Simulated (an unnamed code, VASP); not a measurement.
One calculation of Sb, two programs

Contents of INCAR:

```
SYSTEM = Sb
  ALGO = Normal
  EDIFF = 1E-6
  EDIFFG = -0.04
  ENCUT = 600
  GGA = PE
  IBRION = 2
  ISIF = 3
  ISMEAR = 0
  LASPH = .True.
  LCHARG = .False.
  LREAL = .False.
  LWAVE = .False.
  NELM = 60
  NSW = 90
  PREC = Accurate
  SIGMA = 0.1
```

The input KPOINTS:

```
k-points
0
Gamma
  4 4 4
  0 0 0
```

POSCAR

```
Sb
1.0
    0.0000000000      4.1400974700      4.1400974700
    4.1400974700      0.0000000000      4.1400974700
    4.1400974700      4.1400974700      0.0000000000
Sb
4
Direct
    0.3821260400      0.3821260400      0.3821260400
    0.3821260400      0.3821260400      0.8536218700
    0.3821260400      0.8536218700      0.3821260400
    0.8536218700      0.3821260400      0.3821260400
```

Input for the unnamed code:

```yaml
crystal:
  lattice:
    - [0.0, 4.14009747, 4.14009747]
    - [4.14009747, 0.0, 4.14009747]
    - [4.14009747, 4.14009747, 0.0]
  atoms:
    - { symbol: Sb, position: [0.38212604, 0.38212604, 0.38212604] }
    - { symbol: Sb, position: [0.38212604, 0.38212604, 0.85362187] }
    - { symbol: Sb, position: [0.38212604, 0.85362187, 0.38212604] }
    - { symbol: Sb, position: [0.85362187, 0.38212604, 0.38212604] }
basis:
  ecutwfc: 420
kpoints:
  mp_grid: { grid: [4, 4, 4] }
hamiltonian:
  xc: pbe
scf:
  occupations: { method: gaussian, width: 0.1 }
  lower_state_search: "off"
output:
  forces: true
  stress: true
  eigenvalues: true
relax:
  adjacent_minimum: "off"
  f_tol: 0.04
  max_steps: 70
  cell: { stress_tol: 0.4 }
```

Alike in both runs: task relaxation of cell and atoms; functional PBE; k mesh 4 × 4 × 4; occupations gaussian, width 0.1 eV; no spin polarisation.

|  | VASP | unnamed code |
| --- | --- | --- |
| version | VASP 6.6.1 | unnamed code |
| potentials or method | VASP PAW PBE potentials, release 64 (Sb), cutoff 600 eV | scalar-relativistic, plane waves, PAW |
| valence electrons in the cell | 20 | 60 |

```tsv
	VASP	unnamed code	unnamed code less VASP
gap on the k mesh at the Fermi level, each at its own relaxed structure (eV)	1.68	1.73	+0.049
relaxed volume (Å³/atom)	57.01	57.57	+0.560
relaxed length of the cell vector where the two differ most in proportion (Å)	6.858	6.880	+0.0224
```

VASP's potentials hold 20 valence electrons a cell and the unnamed code's 60, so a difference there can come from the potentials and not from the codes.

Neither program's run includes spin-orbit coupling. Noted on VASP's run: the volume moved by over 15 %.

How long it took:

- unnamed code: 37 s of wall time on 1 thread of an Arm Neoverse V2, started by `dft run input.yaml --threads 1 --pin off --max-ram 2560MiB --backend cpu --events-out ev --progress --plain --runs-dir out`.

Each time is that of a single run on a shared host, so it is rough. The unnamed code's time covers its whole relaxation, of 10 steps. The unnamed code was a development build.
